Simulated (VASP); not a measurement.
Wanted: the native input for a VASP 6.6.1 run.

```yaml
Task: single point
Functional: PBEsol
Potentials_or_basis: VASP PAW PBE potentials, release 64 (Mg, O)
Cutoff: 520 eV
k_mesh: 2 × 2 × 2
Occupations: gaussian, width 0.05 eV
Spin: no spin polarisation
Dipole_correction: no
Further_INCAR_settings: ALGO = Normal; EDIFF = 1e-06; NBANDS = 47
```

The structure of Mg9O8 (a cell with a defect) lies in POSCAR:

```
Mg9O8
1.0
    0.0000000000      4.2665000000      4.2665000000
    4.2665000000      0.0000000000      4.2665000000
    4.2665000000      4.2665000000      0.0000000000
Mg O
9 8
Direct
   -0.2151398101      0.0581277394      0.0602306340
    0.0244375952     -0.0100956287      0.5348107348
    0.0309751553      0.5340521505     -0.0189203094
    0.0153407946      0.5000263682      0.4974781437
    0.5559422243     -0.0440308215     -0.0384278683
    0.4776879175     -0.0093712645      0.5358273761
    0.4811304348      0.5348913629     -0.0184007969
    0.5273639986      0.4879759756      0.4861587953
    0.1264363061      1.0581084027      1.0597043244
    0.2868940584      0.2277296379      0.2280709012
    0.2956865112      0.2660664479      0.7236839330
    0.2996751436      0.7181685222      0.2602130552
    0.2976253369      0.7201018399      0.7125506856
    0.7641174265      0.2425606469      0.2598619477
    0.7435074417      0.2647431150      0.7239837103
    0.7507080745      0.7182728232      0.2585156451
    0.7781753193      0.7358947615      0.7356868628
```

These files were run (other wordings do the same):

INCAR

```
PREC = Accurate ; ENCUT = 520
EDIFF = 1E-6 ; ISMEAR = 0
SIGMA = 0.05 ; LREAL = False
LASPH = True ; NELM = 120
ALGO = Normal ; ISIF = 2
LWAVE = False ; LCHARG = False
GGA = PS ; NBANDS = 47
GGA_COMPAT = False
```

KPOINTS

```
Automatic mesh
0
Gamma
  2 2 2
```

Potentials or basis: VASP PAW PBE potentials, release 64 (Mg, O).

Launch:

```console
$ cat potpaw_PBE.64/Mg/POTCAR potpaw_PBE.64/O/POTCAR > POTCAR
$ mpirun -np 1 vasp_std > vasp.out
```

Results of the run:

```json
{
  "Pressure": "31.1 GPa",
  "Largest force": "0.080 eV/Å",
  "Band gap on the k mesh": "0.26 eV"
}
```

Caveat: the k points lie up to 0.64 Å⁻¹ apart; the PAW data sets were made with another functional, which shifts forces and pressure a little.

Run time: 99 s on 1 thread of Intel(R) Xeon(R) Processor (Emerald Rapids), on a shared host, peak memory 0.33 GiB.
